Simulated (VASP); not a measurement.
A run of VASP 6.6.1 is set up as follows.

Contents of INCAR:

```
SYSTEM = Si3N4
  PREC = Accurate
  ENCUT = 600
  EDIFF = 1E-6
  ISMEAR = -1
  SIGMA = 0.01
  LREAL = Auto
  LASPH = .TRUE.
  NELM = 120
  ALGO = Normal
  ISIF = 2
  LWAVE = .FALSE.
  LCHARG = .FALSE.
  GGA = PE
  NBANDS = 123
  GGA_COMPAT = .FALSE.
```

KPOINTS

```
regular mesh
0
G
  1 1 4
  0 0 0
```

POSCAR

```
Si3N4
1.0
   11.4950825000      6.6366889800      0.0000000000
  -11.4950825000      6.6366889800      0.0000000000
    0.0000000000      0.0000000000      2.9261389975
Si N
18 24
Direct
    0.0186959367      0.8062925367      0.7500000000
    0.3520292700      0.4729592033      0.7500000000
    0.6853626033      0.1396258700      0.7500000000
    0.2124034000      0.0186959367      0.2500000000
    0.5457367333      0.6853626033      0.2500000000
    0.8790700667      0.3520292700      0.2500000000
    0.1396258700      0.4542632667      0.2500000000
    0.4729592033      0.1209299333      0.2500000000
    0.8062925367      0.7875966000      0.2500000000
    0.1937074633      0.2124034000      0.7500000000
    0.5270407967      0.8790700667      0.7500000000
    0.8603741300      0.5457367333      0.7500000000
    0.1209299333      0.6479707300      0.7500000000
    0.4542632667      0.3146373967      0.7500000000
    0.7875966000      0.9813040633      0.7500000000
    0.3146373967      0.8603741300      0.2500000000
    0.6479707300      0.5270407967      0.2500000000
    0.9813040633      0.1937074633      0.2500000000
    0.0000000000      0.6666666667      0.7500000000
    0.3333333333      0.3333333333      0.7500000000
    0.6666666667      0.0000000000      0.7500000000
    0.0000000000      0.3333333333      0.2500000000
    0.3333333333      0.0000000000      0.2500000000
    0.6666666667      0.6666666667      0.2500000000
    0.2130568067      0.4569382300      0.7500000000
    0.5463901400      0.1236048967      0.7500000000
    0.8797234733      0.7902715633      0.7500000000
    0.0894519100      0.8797234733      0.2500000000
    0.4227852433      0.5463901400      0.2500000000
    0.7561185767      0.2130568067      0.2500000000
    0.1236048967      0.5772147567      0.2500000000
    0.4569382300      0.2438814233      0.2500000000
    0.7902715633      0.9105480900      0.2500000000
    0.2097284367      0.0894519100      0.7500000000
    0.5430617700      0.7561185767      0.7500000000
    0.8763951033      0.4227852433      0.7500000000
    0.1202765267      0.2097284367      0.2500000000
    0.4536098600      0.8763951033      0.2500000000
    0.7869431933      0.5430617700      0.2500000000
    0.2438814233      0.7869431933      0.7500000000
    0.5772147567      0.4536098600      0.7500000000
    0.9105480900      0.1202765267      0.7500000000
```

Potentials or basis: VASP PAW PBE potentials, release 64 (Si, N).

Command:

```bash
$ cat potpaw_PBE.64/Si/POTCAR potpaw_PBE.64/N/POTCAR > POTCAR
$ mpirun -np 1 vasp_std > vasp.out
```

Predict the largest force.

0.018 eV/Å.

What does it give for the band gap on the k mesh?

4.31 eV.

Stress tensor (GPa, compression positive):
```
-0.48  0.00  0.00
 0.00 -0.48  0.00
 0.00  0.00 -0.13
```

Caveat: the k points lie up to 0.55 Å⁻¹ apart. A k mesh can miss the band edges.

Time and hardware: the PBE single point behind this (42 atoms in its input) took 9.4 min of wall time on one MPI rank of virtual AMD Turin. The host was shared with other jobs.
